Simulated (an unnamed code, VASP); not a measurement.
TiAl3 in VASP and in the unnamed code

```
Ti Al
1.0
     3.94834    0.00000    0.07403
     0.00000    3.94834    0.00000
     0.07403    0.00000    3.94834
Ti Al
1 3
Direct
  0.00000 0.00000 0.00000
  0.50000 0.50000 0.00000
  0.50000 0.00000 0.50000
  0.00000 0.50000 0.50000
```

Change from the starting cell: strain +0.0375 x Voigt [0, 0, 0, 0, 1, 0], atoms carried along.

Alike in both runs: task single point; functional PBEsol; k mesh 12 × 12 × 12; occupations gaussian, width 0.15 eV; no spin polarisation.

```csv
,VASP,unnamed code
version,VASP 6.6.1,unnamed code
potentials or method,"VASP PAW PBE potentials, release 64 (Ti_sv, Al)","scalar-relativistic, plane waves, PAW"
plane-wave cutoff (eV),520,420
valence electrons in the cell,21,21
```

|  | VASP | unnamed code | unnamed code less VASP |
| --- | --- | --- | --- |
| gap on the k mesh at the Fermi level (eV) | none | none | - |
| pressure (GPa) | 0.3 | 0.2 | -0.09 |
| traceless stress, the component that is largest in VASP (GPa) | -3.10 | -3.08 | +0.017 |

VASP's potentials were made for PBE, not for PBEsol. A gap of «none» marks a metal or a gap that the smearing closes.

How long it took:

- unnamed code: 7.1 s of wall time on 1 thread of an Intel Xeon 6975P-C (Granite Rapids), started by `dft run input.yaml --threads 1 --pin off --max-ram 2560MiB --backend cpu --events-out ev --progress --plain --runs-dir out`.

Each run was timed once on a shared host, so it is rough. A time includes anything else that the run computed. The unnamed code was a development build. These times show the scale of the cost.
